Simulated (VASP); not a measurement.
# Ti (P6/mmm) in VASP: notebook, part 2 of 2

VASP 6.6.1. Earlier steps stand in the parts before.

## 3. Single point, PBE

The input, INCAR:

```
SYSTEM = Ti
ALGO = Fast
EDIFF = 1E-6
ENCUT = 520
GGA = PE
ISIF = 2
ISMEAR = 0
LASPH = .True.
LCHARG = .True.
LELF = .True.
LREAL = .False.
LVHAR = .True.
LWAVE = .False.
NBANDS = 12
NELM = 80
PREC = Accurate
SIGMA = 0.1
```

The input, KPOINTS:

```
k-points
0
Gamma
  24 24 20
  0 0 0
```

The input, POSCAR:

```
Ti
1.0
    2.7308064917      0.0000000000      0.0000000000
   -1.3654032458      2.3649477946      0.0000000000
    0.0000000000      0.0000000000      2.7369990342
Ti
1
Direct
    0.0000000000      0.0000000000      0.0000000000
```

Potentials or basis: VASP PAW PBE potentials, release 64 (Ti_sv).

Run with:

```
$ cat potpaw_PBE.64/Ti_sv/POTCAR > POTCAR
$ mpirun -np 1 vasp_std > vasp.out
```

OUTCAR:

```text
SYSTEM = Ti
   EDIFF = 1E-6
   ENCUT = 520
   GGA = PE
   ISIF = 2
   ISMEAR = 0
   LASPH = .True.
   LREAL = .False.
   NELM = 80
   PREC = Accurate

 ion  position               nearest neighbor table
   1  0.000  0.000  0.000-

  LATTYP: Found a hexagonal cell.
 ALAT       =     2.7308064917
 C/A-ratio  =     1.0022676607

  Lattice vectors:

 A1 = (   2.7308064917,   0.0000000000,   0.0000000000)
 A2 = (  -1.3654032458,   2.3649477946,   0.0000000000)
 A3 = (   0.0000000000,   0.0000000000,   2.7369990342)

Analysis of symmetry for initial positions (statically):
=====================================================================
 Subroutine PRICEL returns:
 Original cell was already a primitive cell.

 Routine SETGRP: Setting up the symmetry group for a
 hexagonal supercell.

 Subroutine GETGRP returns: Found 24 space group operations
 (whereof 24 operations were pure point group operations)
 out of a pool of 24 trial point group operations.

The static configuration has the point symmetry D_6h.

Analysis of symmetry for dynamics (positions and initial velocities):
=====================================================================
 Subroutine PRICEL returns:
 Original cell was already a primitive cell.

 Routine SETGRP: Setting up the symmetry group for a
 hexagonal supercell.

 Subroutine GETGRP returns: Found 24 space group operations
 (whereof 24 operations were pure point group operations)
 out of a pool of 24 trial point group operations.

The dynamic configuration has the point symmetry D_6h.

 Subroutine INISYM returns: Found 24 space group operations
 (whereof 24 operations are pure point group operations),
 and found     1 'primitive' translations

[... 110 lines left out ...]
   IMIX   =      4    mixing-type and parameters
     AMIX     =   0.40;   BMIX     =  1.00
     AMIX_MAG =   1.60;   BMIX_MAG =  1.00
  volume/ion in A,a.u.               =      17.68       119.28
  Fermi-wavevector in a.u.,A,eV,Ry     =   1.438819  2.718974 28.166788  2.070200
  Thomas-Fermi vector in A             =   2.557744
   LORBIT       =      0    0 simple, 1 ext, 2 COOP (PROOUT), +10 PAW based schemes
   GGA     = PE    functional components
   LHFCALC =     F    Hartree Fock is set to
   AEXX    =    0.0000 exact exchange contribution
   IVDW    =     0    specifies the selected vdW correction
   LEPSILON=     F    determine dielectric tensor
   LRPA    =     F    only Hartree local field effects (RPA)
 non-spin polarized calculation
 RMM-DIIS sequential band-by-band and
 Gauss-broadening in eV      SIGMA  =   0.10
  energy-cutoff  :      520.00
  volume of cell :       17.68
 maximum number of plane-waves:       492
   NGX = 11   NGY = 11   NGZ = 11

 number of electron      12.0000004 magnetization

 Free energy of the ion-electron system (eV)
  ---------------------------------------------------
  ext. energy  EPLUGINS =         0.00000000
  ---------------------------------------------------
  free energy    TOTEN  =        -7.47806576 eV

  energy without entropy =       -7.47376804  energy(sigma->0) =       -7.47591690

 E-fermi :   7.8666     XC(G=0): -11.3557

 val. band max:        7.8650496712   @ k =   0.2500   0.1667   0.0000
 cond. band min:       7.8675864079   @ k =   0.2083   0.1250   0.1000
 fundamental gap:      0.0025367368
 Fermi energy:         7.8666211073

 k-point     1 :       0.0000    0.0000    0.0000
  band No.  band energies     occupation
      1     -48.7053      2.00000
      2     -24.6503      2.00000
      3     -24.4188      2.00000
      4     -24.4188      2.00000
      5       2.0807      2.00000
      6       6.6009      2.00000
      7       9.0164      0.00000
      8       9.0164      0.00000
      9      11.7515      0.00000
     10      11.7515      0.00000
     11      22.0321      0.00000
     12      24.0668      0.00000
[... 331 lines left out ...]
 k-point    24 :       0.4583    0.0417    0.0000
  band No.  band energies     occupation
      1     -48.5372      2.00000
      2     -25.3156      2.00000
      3     -24.6327      2.00000
      4     -24.5401      2.00000
      5       5.5144      2.00000
      6       7.5151      2.00000
      7       8.7935      0.00000
      8       9.6080      0.00000
      9      11.3059      0.00000
     10      12.3105      0.00000
     11      16.3474      0.00000
     12      21.9153      0.00000

 [... further k-points ...]
[... 5 lines left out ...]
  --------------------------------------------------------------------------------------
  -------------------------------------------------------------------------------------
  Total       -0.0260427     -0.0260427     -0.0244802     -0.0000000      0.0000000      0.0000000
  in kB       -2.3605323     -2.3605323     -2.2188993     -0.0000000      0.0000000      0.0000000
  external PRESSURE =      -2.3133213 kB  Pullay stress =       0.0000000 kB

 VOLUME and BASIS-vectors are now :
 -----------------------------------------------------------------------------
  energy-cutoff  :      520.00
  volume of cell :       17.68
      direct lattice vectors                 reciprocal lattice vectors
     2.730806492  0.000000000  0.000000000     0.366192186  0.211421157  0.000000000
    -1.365403246  2.364947795  0.000000000     0.000000000  0.422842315  0.000000000
     0.000000000  0.000000000  2.736999034     0.000000000  0.000000000  0.365363666

 POSITION                                       TOTAL-FORCE (eV/Angst)
 -----------------------------------------------------------------------------------
      0.00000      0.00000      0.00000         0.000000      0.000000      0.000000
 -----------------------------------------------------------------------------------
    total drift:                               -0.000000     -0.000000     -0.000000

  FREE ENERGIE OF THE ION-ELECTRON SYSTEM (eV)
  ---------------------------------------------------
  free  energy   TOTEN  =        -7.4780657569 eV

  energy  without entropy=       -7.4737680401  energy(sigma->0) =       -7.47591690
```

It took 1.7 min on 1 thread of AMD EPYC 9R45 (Zen 5), shared host; peak memory 0.21 GiB.

Results:

```
Free energy            : -7.4781 eV
Pressure               : -0.2 GPa
Band gap on the k mesh : zero (bands 6 and 7 overlap by 0.63 eV)
```

## 4. Relaxation of cell and atoms, PBE

This run uses another cell than the first one, of 17.63 Å³/atom.

The input, INCAR:

```
  PREC = Accurate
  ENCUT = 600
  EDIFF = 1E-6
  ISMEAR = 0
  SIGMA = 0.1
  LREAL = F
  LASPH = T
  NELM = 60
  ALGO = Fast
  ISIF = 3
  LWAVE = F
  LCHARG = F
  GGA = PE
  IBRION = 2
  NSW = 100
  EDIFFG = -0.01
```

The input, KPOINTS:

```
regular mesh
0
Gamma
  24 24 20
```

The input, POSCAR:

```
Ti
1.0
    2.7382641783      0.0000000000      0.0000000000
   -1.3691320891      2.3714063407      0.0000000000
    0.0000000000      0.0000000000      2.7152711686
Ti
1
Direct
    0.0000000000      0.0000000000      0.0000000000
```

Run with:

```
$ cat potpaw_PBE.64/Ti_sv/POTCAR > POTCAR
$ mpirun -np 1 vasp_std > vasp.out
```

Wall time 5.7 min (1 thread of AMD EPYC 9R45 (Zen 5), shared host); peak memory 0.25 GiB.

It converged, with:

```yaml
Free_energy: -7.4779 eV
Relaxed_volume: 17.66 Å³/atom
Relaxed_cell: a = 2.730 Å, b = 2.730 Å, c = 2.736 Å, α = 90.00°, β = 90.00°, γ = 120.00°
Space_group_after_relaxing_to_0.1_Å: P6/mmm (No. 191)
Energy_gained_by_relaxing: 0.8 meV/atom
Ionic_steps: 5
Pressure_after_relaxing: 0.1 GPa
Band_gap_on_the_k_mesh: zero (bands 6 and 7 overlap by 0.63 eV)
```

Step by step:
```csv
step,energy change (eV),largest force (eV/Å),pressure (GPa),volume (Å³)
1,0.0000,0.0000,-0.10,17.63
2,-0.0008,0.0000,0.13,17.60
3,-0.0008,0.0000,0.16,17.61
4,-0.0008,0.0000,0.18,17.61
5,-0.0008,0.0000,0.07,17.66
```

Final structure:
```
Ti
1.0
     2.72976    0.00000    0.00000
    -1.36488    2.36404    0.00000
     0.00000    0.00000    2.73584
Ti
1
Direct
  0.00000 0.00000 0.00000
```

Levels at points of the mesh, in eV from the Fermi level:
| k point | band 4 | band 5 | band 6 | band 7 | band 8 | band 9 |
| --- | --- | --- | --- | --- | --- | --- |
| (0.00, 0.00, 0.00) | -32.28 | -5.79 | -1.27 | 1.15 | 1.15 | 3.89 |
| (0.50, 0.00, 0.00) | -32.40 | -2.40 | -0.34 | 0.99 | 1.72 | 3.47 |
| (0.00, 0.00, 0.50) | -32.23 | -2.33 | -0.64 | 1.52 | 1.52 | 2.60 |
| (0.50, 0.00, 0.50) | -32.43 | -2.38 | -1.19 | 1.77 | 4.50 | 4.64 |

## 5. Summary

| task | cell | k mesh | cutoff (eV) | gap on the mesh (eV) | pressure (GPa) | relaxed volume (Å³/atom) |
| --- | --- | --- | --- | --- | --- | --- |
| relaxation of cell and atoms | relaxed from a = 2.903, b = 2.903, c = 2.426 Å, angles 90.0, 90.0, 120.0°, 1 atom | 6 × 6 × 8 | 600 | none | 0.1 | 17.60 |
| single point | a = 2.731, b = 2.731, c = 2.737 Å, angles 90.0, 90.0, 120.0°, 1 atom | 24 × 24 × 20 | 520 | none | -0.2 | - |
| relaxation of cell and atoms | relaxed from a = 2.738, b = 2.738, c = 2.715 Å, angles 90.0, 90.0, 120.0°, 1 atom | 24 × 24 × 20 | 600 | none | 0.1 | 17.66 |

Alike in all rows: level PBE; potentials or basis VASP PAW PBE potentials, release 64 (Ti_sv); no spin polarisation; smearing gaussian 0.1 eV.

Caveats: some runs use coarse meshes.

Total energies depend on the potentials used, so only differences within one code and one set of settings carry meaning.
